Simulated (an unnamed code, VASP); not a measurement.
Be5Zn2Cd2HgTe10: VASP beside the unnamed code

```
Be Zn Cd Te Hg
1.0
     3.01877    3.01949    6.02606
    -3.07434   -3.07449    6.08186
     9.07278   -6.05473    3.01266
Be Zn Cd Te Hg
5 2 2 10 1
Direct
  0.20192 0.99735 0.59603
  0.60395 0.99993 0.79634
  0.00333 0.00249 0.99927
  0.40017 0.99999 0.20279
  0.79903 0.99723 0.40326
  0.29903 0.50128 0.40159
  0.70155 0.50138 0.59768
  0.10120 0.50842 0.79096
  0.49458 0.50996 0.99955
  0.57160 0.88256 0.59978
  0.49786 0.34378 0.78991
  0.96829 0.90466 0.79826
  0.36833 0.90688 0.99961
  0.76663 0.90671 0.20077
  0.66859 0.34511 0.41225
  0.17203 0.88233 0.39930
  0.08110 0.34535 0.58776
  0.89143 0.34263 0.99845
  0.28960 0.34358 0.20918
  0.89074 0.51206 0.20820
```

Alike in both runs: functional PBE; k mesh 3 × 3 × 2; occupations gaussian, width 0.1 eV; no spin polarisation.

The unnamed code relaxed the structure, and its values are those at the end. VASP's run is a single point on that final structure, the one shown.

|  | VASP | unnamed code |
| --- | --- | --- |
| version | VASP 6.6.1 | unnamed code |
| potentials or method | VASP PAW PBE potentials, release 64 (Be, Zn, Cd, Te, Hg) | scalar-relativistic, plane waves, PAW |
| plane-wave cutoff (eV) | 520 | 420 |
| valence electrons in the cell | 130 | 254 |

VASP gave:

| Quantity | Value |
| --- | --- |
| gap on the k mesh at the Fermi level (eV) | 1.33 |
| least direct gap on the mesh (eV) | 1.33 |
| pressure (GPa) | 0.1 |
| rms of the force components (eV/Å) | 0.011 |

**Question.** Estimate the unnamed code's values.

**Answer.** gap on the k mesh at the Fermi level (eV): 1.33; least direct gap on the mesh (eV): 1.33; pressure (GPa): 0.0; rms of the force components (eV/Å): 0.008.

The functional is the same, so the differences come from potentials, cutoffs and numerics. VASP's potentials hold 130 valence electrons a cell and the unnamed code's 254, so a difference there can come from the potentials and not from the codes.

Spin-orbit coupling is off throughout.

Run times:

- unnamed code: 127 s of wall time on 4 threads of an Intel Xeon at 2.7 GHz, started by `dft run input.yaml --threads 4 --pin off --max-ram 9216MiB --backend cpu --events-out ev --progress --plain --runs-dir out`.

Each time is that of a single run on a shared host, so it is rough. The unnamed code's time covers its whole relaxation, of 4 steps. The unnamed code was a development build.
